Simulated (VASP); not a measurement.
A run of VASP 6.6.1 is set up as follows.

INCAR

```
ALGO = Normal ; EDIFF = 1E-6
ENCUT = 500 ; GGA = PE
GGA_COMPAT = False ; ISIF = 2
ISMEAR = 0 ; LASPH = True
LCHARG = True ; LELF = True
LREAL = False ; LVHAR = True
LWAVE = False ; NBANDS = 13
NELM = 120 ; PREC = Accurate
SIGMA = 0.1
```

File KPOINTS:

```
k-points
0
Gamma
  18 18 18
```

The input POSCAR:

```
W
1.0
   -1.6229968631      1.6229968631      1.6229968631
    1.6229968631     -1.6229968631      1.6229968631
    1.6229968631      1.6229968631     -1.6229968631
W
1
Direct
    0.0000000000      0.0000000000      0.0000000000
```

Potentials or basis: VASP PAW PBE potentials, release 64 (W_sv).

Run with:

```console
$ cat potpaw_PBE.64/W_sv/POTCAR > POTCAR
$ mpirun -np 1 vasp_std > vasp.out
```

Problem. Estimate the band gap on the k mesh.

Solution. Zero (bands 7 and 8 overlap by 5.75 eV).

Problem. What does it give for the pressure?

Solution. -15.3 GPa.

Caveat: the cell stands under tension; spin-orbit coupling is left out, which moves the levels of the heavy elements.

Timing: the PBE single point behind this took 27 s of wall time on one MPI rank of Intel Xeon 8481C. The host was shared, so the time is rough.
